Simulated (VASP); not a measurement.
Set up this calculation in VASP 6.6.1, as the native input.

```
Task                   : relaxation of the atoms
Functional             : PBE
Dispersion             : D3(BJ)
Potentials or basis    : VASP PAW PBE potentials, release 64 (Br)
Cutoff                 : 520 eV
k mesh                 : 1 × 1 × 1
Occupations            : gaussian, width 0.005 eV
Spin                   : no spin polarisation
Dipole correction      : no
Further INCAR settings : ALGO = Normal; EDIFF = 1e-06; ISYM = 0; IBRION = 2; EDIFFG = -0.01; NSW = 100
```

The structure of Br2 lies in POSCAR:

```
Br
1.0
   14.0000000000      0.0000000000      0.0000000000
    0.0000000000     14.5000000000      0.0000000000
    0.0000000000      0.0000000000     15.0000000000
Br
2
Direct
    0.5861061836      0.4994906331      0.5005911223
    0.4138938164      0.5005093669      0.4994088777
```

These files were run (other wordings do the same):

INCAR

```
SYSTEM = Br
PREC = Accurate ; ENCUT = 520
EDIFF = 1E-6 ; ISMEAR = 0
SIGMA = 0.005 ; LREAL = .FALSE.
LASPH = .TRUE. ; NELM = 100
ALGO = Normal ; ISIF = 2
LWAVE = .FALSE. ; LCHARG = .FALSE.
GGA = PE ; IVDW = 12
IBRION = 2 ; NSW = 100
EDIFFG = -0.01 ; ISYM = 0
```

KPOINTS

```
regular mesh
0
G
  1 1 1
  0 0 0
```

Potentials or basis: VASP PAW PBE potentials, release 64 (Br).

Command:

```sh
$ cat potpaw_PBE.64/Br/POTCAR > POTCAR
$ mpirun -np 1 vasp_gam > vasp.out
```

Results of the run:

```json
{"Energy gained by relaxing": "34.3 meV/atom", "Ionic steps": "3", "Gap between the frontier levels": "2.21 eV", "Dispersion energy per atom": "-0.018 eV"}
```

It took 7.9 min on 1 thread of AMD EPYC 7R13, with other jobs on the host, peak memory 1.7 GiB.
